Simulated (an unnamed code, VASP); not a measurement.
## MoS2: VASP beside the unnamed code

```
Mo S
1.0
     3.18388    0.00000    0.00000
    -1.59194    2.75732    0.00000
     0.00000    0.00000   30.57252
Mo S
1 2
Direct
  0.33333 0.66667 0.29438
  0.66667 0.33333 0.34516
  0.66667 0.33333 0.24360
```

Alike in both runs: task single point; functional PBE0; k mesh 6 × 6 × 1; no spin polarisation.

|  | VASP | unnamed code |
| --- | --- | --- |
| version | VASP 6.6.1 | unnamed code |
| potentials or method | VASP PAW PBE potentials, release 64 (Mo_sv, S) | plane waves, PAW |
| plane-wave cutoff (eV) | 520 | 420 |
| occupations | gaussian, width 0.01 eV | fixed |
| valence electrons in the cell | 26 | 26 |

The unnamed code gave:

```
gap on the k mesh at the Fermi level (eV) : 2.78
rms of the force components (eV/Å)        : 0.146
```

**Question.** Estimate VASP's values.

**Answer.** gap on the k mesh at the Fermi level (eV): 2.81; rms of the force components (eV/Å): 0.158.

Atom by atom the forces differ by 0.012 eV/Å (rms over components). The unnamed code's warnings: stress exchange threshold loose, stress scf threshold loose.

How long it took:

- unnamed code: 51 s of wall time on 4 threads of an Arm Neoverse V2, started by `dft run input.yaml --threads 4 --pin off --max-ram 7372MiB --backend cpu --events-out ev --progress --plain --runs-dir out`.

Each run was timed once on a host shared with other jobs, which can slow it. A time includes anything else that the run computed. The unnamed code was a development build. These times show the scale of the cost.
